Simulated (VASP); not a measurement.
# LuB2Os2 (I4/mmm) in VASP: single point with r2SCAN

Aim: the single point of LuB2Os2 with r2SCAN.

All numbers are computed with VASP 6.6.1; they aren't measurements. Logs are shortened: lines on timing, memory, paths and dates and some standing lists are left out, and cuts for length are marked.

## Step 1: The cell of the first run

Symmetry: I4/mmm, No. 139, tetragonal system. Conventional cell: a = 3.787 Å, b = 3.787 Å, c = 8.800 Å, α = 90.00°, β = 90.00°, γ = 90.00°. Os (site symmetry -4m2) has 4 B at 2.19 Å and 4 Os at 2.68 Å and 4 Lu at 2.90 Å within 3.0 Å. Within 3.8 Å of Lu (site symmetry 4/mmm) lie 10 B at 2.89 to 3.30 Å and 8 Os at 2.90 Å and 4 Lu at 3.79 Å. Within 2.9 Å of B (site symmetry 4mm) lie 4 Os at 2.19 Å and 1 B at 2.20 Å and 4 Lu at 2.89 Å.

## Step 2: Single point, r2SCAN

POSCAR

```
LuB2Os2
1.0
    0.0000000000      3.7867130000      0.0000000000
    3.7867130000      0.0000000000      0.0000000000
    1.8933560000      1.8933560000     -4.3998010000
Os Lu B
2 1 2
Direct
    0.7500000000      0.2500000000      0.5000000000
    0.2500000000      0.7500000000      0.5000000000
    0.0000000000      0.0000000000      0.0000000000
    0.3750000000      0.3750000000      0.2500000000
    0.6250000000      0.6250000000      0.7500000000
```

INCAR.step1

```
SYSTEM = LuB2Os2
PREC = Accurate ; ENCUT = 620
ISMEAR = -1 ; SIGMA = 0.1
LREAL = .False. ; LASPH = .True.
NELM = 120 ; NBANDS = 40
GGA = PE ; ALGO = Normal
EDIFF = 1E-5 ; LWAVE = .True.
LCHARG = .False. ; GGA_COMPAT = .False.
```

INCAR.step2

```
SYSTEM = LuB2Os2
PREC = Accurate ; ENCUT = 620
EDIFF = 1E-6 ; ISMEAR = -1
SIGMA = 0.1 ; LREAL = .False.
LASPH = .True. ; NELM = 120
ALGO = Normal ; ISIF = 2
LWAVE = .False. ; LCHARG = .False.
METAGGA = R2SCAN ; LMIXTAU = .True.
NBANDS = 40 ; ISTART = 1
GGA_COMPAT = .False.
```

KPOINTS

```
regular mesh
0
Gamma
  5 5 5
  0 0 0
```

Potentials or basis: VASP PAW PBE potentials, release 64 (Os_sv_GW, Lu, B).

Command:

```bash
$ cat potpaw_PBE.64/Os_sv_GW/POTCAR potpaw_PBE.64/Lu/POTCAR potpaw_PBE.64/B/POTCAR > POTCAR
$ cp INCAR.step1 INCAR
$ mpirun -np 1 vasp_std > vasp.out
$ cp INCAR.step2 INCAR
$ mpirun -np 1 vasp_std > vasp.out
```

OUTCAR:

```text
SYSTEM = LuB2Os2
   PREC = Accurate
   ENCUT = 620
   EDIFF = 1E-6
   ISMEAR = -1
   LREAL = .False.
   LASPH = .True.
   NELM = 120
   ISIF = 2
   METAGGA = R2SCAN
   ISTART = 1

 ion  position               nearest neighbor table
   1  0.750  0.250  0.500-   4 2.19   5 2.19   4 2.19   5 2.19   2 2.68   2 2.68   2 2.68   2 2.68
                             3 2.90   3 2.90   3 2.90   3 2.90
   2  0.250  0.750  0.500-   4 2.19   5 2.19   4 2.19   5 2.19   1 2.68   1 2.68   1 2.68   1 2.68
                             3 2.90   3 2.90   3 2.90   3 2.90
   3  0.000  0.000  0.000-   4 2.89   5 2.89   5 2.89   5 2.89   4 2.89   4 2.89   5 2.89   4 2.89
                             2 2.90   1 2.90   2 2.90   1 2.90   1 2.90   2 2.90   2 2.90   1 2.90
   4  0.375  0.375  0.250-   1 2.19   2 2.19   2 2.19   1 2.19   3 2.89   3 2.89   3 2.89   3 2.89

   5  0.625  0.625  0.750-   1 2.19   2 2.19   2 2.19   1 2.19   3 2.89   3 2.89   3 2.89   3 2.89

  LATTYP: Found a body centered tetragonal cell.
 ALAT       =     3.7867130000
 C/A-ratio  =     2.3238101224

  Lattice vectors:

 A1 = (  -1.8933560000,   1.8933570000,   4.3998010000)
 A2 = (   1.8933570000,  -1.8933560000,   4.3998010000)
 A3 = (   1.8933560000,   1.8933560000,  -4.3998010000)

Analysis of symmetry for initial positions (statically):
=====================================================================
 Subroutine PRICEL returns:
 Original cell was already a primitive cell.

 Routine SETGRP: Setting up the symmetry group for a
 body centered tetragonal supercell.

 Subroutine GETGRP returns: Found 16 space group operations
 (whereof 16 operations were pure point group operations)
 out of a pool of 16 trial point group operations.

The static configuration has the point symmetry D_4h.

Analysis of symmetry for dynamics (positions and initial velocities):
=====================================================================
 Subroutine PRICEL returns:
 Original cell was already a primitive cell.

 Routine SETGRP: Setting up the symmetry group for a
 body centered tetragonal supercell.

 Subroutine GETGRP returns: Found 16 space group operations
 (whereof 16 operations were pure point group operations)
 out of a pool of 16 trial point group operations.

The dynamic configuration has the point symmetry D_4h.

 Subroutine INISYM returns: Found 16 space group operations
 (whereof 16 operations are pure point group operations),
 and found     1 'primitive' translations

----------------------------------------------------------------------------------------

                                     Primitive cell

  volume of cell :      63.0896

  direct lattice vectors                    reciprocal lattice vectors
     0.000000000  3.786713000  0.000000000     0.000000000  0.264081276  0.113641473
     3.786713000  0.000000000  0.000000000     0.264081276  0.000000000  0.113641473
     1.893356000  1.893356000 -4.399801000     0.000000000  0.000000000 -0.227283007

  length of vectors
     3.786713000  3.786713000  5.150518685     0.287494878  0.287494878  0.227283007

  position of ions in fractional coordinates (direct lattice)
     0.750000000  0.250000000  0.500000000
     0.250000000  0.750000000  0.500000000
     0.000000000  0.000000000  0.000000000
     0.375000000  0.375000000  0.250000000
     0.625000000  0.625000000  0.750000000

  ion indices of the primitive-cell ions
   primitive index   ion index
                 1           1
                 2           2
                 3           3
                 4           4
                 5           5

----------------------------------------------------------------------------------------

 KPOINTS: regular mesh

Automatic generation of k-mesh.
 Grid dimensions read from file:
 generate k-points for:    5    5    5

 Generating k-lattice:

  Cartesian coordinates                     Fractional coordinates (reciprocal lattice)
     0.000000000  0.052816255  0.022728295     0.200000000  0.000000000 -0.000000000
     0.052816255  0.000000000  0.022728295     0.000000000  0.200000000 -0.000000000
     0.000000000  0.000000000 -0.045456601     0.000000000  0.000000000  0.200000000

  Length of vectors
     0.057498976  0.057498976  0.045456601

  Shift w.r.t. Gamma in fractional coordinates (k-lattice)
     0.000000000  0.000000000  0.000000000

 Subroutine IBZKPT returns following result:
 ===========================================

 Found     18 irreducible k-points:

 Following reciprocal coordinates:
            Coordinates               Weight
  0.000000  0.000000  0.000000      1.000000
  0.200000  0.000000 -0.000000      8.000000
  0.400000  0.000000  0.000000      8.000000
  0.200000  0.200000 -0.000000      8.000000
  0.400000  0.200000 -0.000000     16.000000
 -0.400000  0.200000 -0.000000     16.000000
[... 10 lines left out ...]
  0.000000  0.000000  0.400000      2.000000
 -0.200000  0.000000  0.400000      4.000000
   k-points           NKPTS =     18   k-points in BZ     NKDIM =     18   number of bands    NBANDS=     40
   number of dos      NEDOS =    301   number of ions     NIONS =      5
   total plane-waves  NPLWV =  43008
   dimension x,y,z NGX =    32 NGY =   32 NGZ =   42
   dimension x,y,z NGXF=    64 NGYF=   64 NGZF=   84
   ions per type =               2   1   2
   NGX,Y,Z   is equivalent  to a cutoff of  14.05, 14.05, 13.56 a.u.
   NGXF,Y,Z  is equivalent  to a cutoff of  28.10, 28.10, 27.11 a.u.
 SYSTEM =  LuB2Os2
   PREC   = accura    normal or accurate (medium, high low for compatibility)
   ISTART =      1    job   : 0-new  1-cont  2-samecut
   ICHARG =      0    charge: 1-file 2-atom 10-const
   ISPIN  =      1    spin polarized calculation?
   LNONCOLLINEAR =      F non collinear calculations
   LSORBIT =      F    spin-orbit coupling
   LASPH  =      T    aspherical Exc in radial PAW
   ENCUT  =  620.0 eV  45.57 Ry    6.75 a.u.   7.69  7.69 10.46*2*pi/ulx,y,z
   NELM   =    120;   NELMIN=  2; NELMDL=  0     # of ELM steps
   EDIFF  = 0.1E-05   stopping-criterion for ELM
   LREAL  =      F    real-space projection
   EDIFFG = 0.1E-04   stopping-criterion for IOM
   NSW    =      0    number of steps for IOM
   IBRION =     -1    ionic relax: 0-MD 1-quasi-New 2-CG
   NFREE  =      0    steps in history (QN), initial steepest desc. (CG)
   ISIF   =      2    stress and relaxation
   ISYM   =      2    0-nonsym 1-usesym 2-fastsym
   POTIM  = 0.5000    time-step for ionic-motion
   TEBEG  =    0.0;   TEEND  =   0.0 temperature during run
   PSTRESS=    0.0 pullay stress
   NELECT =      63.0000    total number of electrons
   NUPDOWN=      -1.0000    fix difference up-down
   EMIN   =  10.00;   EMAX   =-10.00  energy-range for DOS
   EFERMI =   0.00;   METHOD = LEGACY
   ISMEAR =    -1;   SIGMA  =   0.10  broadening in eV -4-tet -1-fermi 0-gaus
   EFERMI_NEDOS =   21; number of points for ismear=-14 and -15
   IALGO  =     38    algorithm
   IMIX   =      4    mixing-type and parameters
     AMIX     =   0.40;   BMIX     =  1.00
     AMIX_MAG =   1.60;   BMIX_MAG =  1.00
  volume/ion in A,a.u.               =      12.62        85.15
  Fermi-wavevector in a.u.,A,eV,Ry     =   1.636323  3.092202 36.430327  2.677553
  Thomas-Fermi vector in A             =   2.727649
   LORBIT       =      0    0 simple, 1 ext, 2 COOP (PROOUT), +10 PAW based schemes
   METAGGA = R2SCAN    functional components
   LHFCALC =     F    Hartree Fock is set to
   AEXX    =    0.0000 exact exchange contribution
   IVDW    =     0    specifies the selected vdW correction
   LEPSILON=     F    determine dielectric tensor
   LRPA    =     F    only Hartree local field effects (RPA)
 non-spin polarized calculation
  energy-cutoff  :      620.00
  volume of cell :       63.09
 maximum number of plane-waves:      2241
   NGX = 15   NGY = 15   NGZ = 21

 number of electron      63.0000004 magnetization

 Free energy of the ion-electron system (eV)
  ---------------------------------------------------
  ext. energy  EPLUGINS =         0.00000000
  ---------------------------------------------------
  free energy    TOTEN  =      -162.74488917 eV

  energy without entropy =     -162.65331047  energy(sigma->0) =     -162.69909982

 E-fermi :   8.4254     XC(G=0): -14.3767

 val. band max:        8.4044303400   @ k =   0.0000   0.0000   0.0000
 cond. band min:       8.4281289101   @ k =  -0.2000  -0.2000   0.2000
 fundamental gap:      0.0236985701
 Fermi energy:         8.4253727774

 k-point     1 :       0.0000    0.0000    0.0000
  band No.  band energies     occupation
      1     -79.4402      2.00000
      2     -79.3508      2.00000
      3     -48.7623      2.00000
      4     -38.6199      2.00000
      5     -38.6199      2.00000
      6     -38.2155      2.00000
[... 32 lines left out ...]
     39      13.5822      0.00000
     40      14.9583      0.00000

 k-point     2 :       0.2000    0.0000   -0.0000
  band No.  band energies     occupation
      1     -79.4314      2.00000
      2     -79.3593      2.00000
      3     -48.7616      2.00000
      4     -38.5684      2.00000
      5     -38.5622      2.00000
      6     -38.1989      2.00000
[... 32 lines left out ...]
     39      15.5329      0.00000
     40      16.1764      0.00000

 k-point     3 :       0.4000    0.0000    0.0000
  band No.  band energies     occupation
      1     -79.4090      2.00000
      2     -79.3814      2.00000
      3     -48.7604      2.00000
      4     -38.4252      2.00000
      5     -38.4092      2.00000
      6     -38.2322      2.00000
[... 32 lines left out ...]
     39      15.3513      0.00000
     40      15.9263      0.00000

 k-point     4 :       0.2000    0.2000   -0.0000
  band No.  band energies     occupation
      1     -79.4245      2.00000
      2     -79.3661      2.00000
      3     -48.7610      2.00000
      4     -38.6536      2.00000
      5     -38.3870      2.00000
      6     -38.2508      2.00000
[... 32 lines left out ...]
     39      15.0433      0.00000
     40      16.3932      0.00000
[... 514 lines left out ...]
     39      14.2054      0.00000
     40      15.6986      0.00000

 k-point    17 :       0.0000    0.0000    0.4000
  band No.  band energies     occupation
      1     -79.4400      2.00000
      2     -79.3506      2.00000
      3     -48.7641      2.00000
      4     -38.6203      2.00000
      5     -38.6203      2.00000
      6     -38.2099      2.00000
[... 32 lines left out ...]
     39      14.3329      0.00000
     40      15.2068      0.00000

 k-point    18 :      -0.2000    0.0000    0.4000
  band No.  band energies     occupation
      1     -79.4314      2.00000
      2     -79.3592      2.00000
      3     -48.7630      2.00000
      4     -38.5682      2.00000
      5     -38.5626      2.00000
      6     -38.1947      2.00000
[... 32 lines left out ...]
     39      13.8867      0.00000
     40      14.9446      0.00000

------------------------ aborting loop because EDIFF is reached ----------------------------------------

  FORCE on cell =-STRESS in cart. coord.  units (eV):
  Direction    XX          YY          ZZ          XY          YZ          ZX
  --------------------------------------------------------------------------------------
  -------------------------------------------------------------------------------------
  Total        3.1978545      3.1978545      6.0222557      0.0000000      0.0000007      0.0000007
  in kB       81.2103664     81.2103664    152.9367848      0.0000000      0.0000174      0.0000174
  external PRESSURE =     105.1191726 kB  Pullay stress =       0.0000000 kB

 VOLUME and BASIS-vectors are now :
 -----------------------------------------------------------------------------
  energy-cutoff  :      620.00
  volume of cell :       63.09
      direct lattice vectors                 reciprocal lattice vectors
     0.000000000  3.786713000  0.000000000     0.000000000  0.264081276  0.113641473
     3.786713000  0.000000000  0.000000000     0.264081276  0.000000000  0.113641473
     1.893356000  1.893356000 -4.399801000     0.000000000  0.000000000 -0.227283007

 POSITION                                       TOTAL-FORCE (eV/Angst)
 -----------------------------------------------------------------------------------
      1.89336      3.78671     -2.19990         0.000000     -0.000000     -0.000000
      3.78671      1.89336     -2.19990        -0.000000     -0.000000     -0.000000
      0.00000      0.00000      0.00000        -0.000000      0.000000     -0.000000
      1.89336      1.89336     -1.09995         0.000000      0.000000      0.428570
      3.78671      3.78671     -3.29985        -0.000000     -0.000000     -0.428570
 -----------------------------------------------------------------------------------
    total drift:                                0.000000     -0.000000     -0.000000

  FREE ENERGIE OF THE ION-ELECTRON SYSTEM (eV)
  ---------------------------------------------------
  free  energy   TOTEN  =      -162.7448891670 eV

  energy  without entropy=     -162.6533104673  energy(sigma->0) =     -162.69909982
```

Run time: 4.3 min. Hardware: 1 thread of Intel Xeon 6975P-C (Granite Rapids), shared host; peak memory 0.25 GiB.

What came out:

```
Free energy            : -162.7449 eV
Pressure               : 10.5 GPa
Largest force          : 0.429 eV/Å
Band gap on the k mesh : zero (an odd number of electrons rules out a gap without spin polarisation)
```

Forces in eV/Å, atoms in the order of the input:
```
Os   0.000  0.000  0.000
Os   0.000  0.000  0.000
Lu   0.000  0.000  0.000
B    0.000  0.000  0.429
B    0.000  0.000 -0.429
```

Levels at points of the mesh, in eV from the Fermi level:
| k point | band 28 | band 29 | band 30 | band 31 | band 32 | band 33 | band 34 | band 35 | band 36 | band 37 |
| --- | --- | --- | --- | --- | --- | --- | --- | --- | --- | --- |
| (0.00, 0.00, 0.00) | -1.58 | -0.68 | -0.08 | -0.08 | -0.02 | 0.52 | 1.55 | 4.02 | 5.11 | 5.15 |

Caveat: the k points lie up to 0.36 Å⁻¹ apart, too coarse for converged energies and pressures of a metal; the PAW data sets were made with another functional, which shifts forces and pressure a little; spin-orbit coupling is left out, which moves the levels of the heavy elements.

The gap in the log of VASP goes by the Fermi energy; the results here count the filled bands.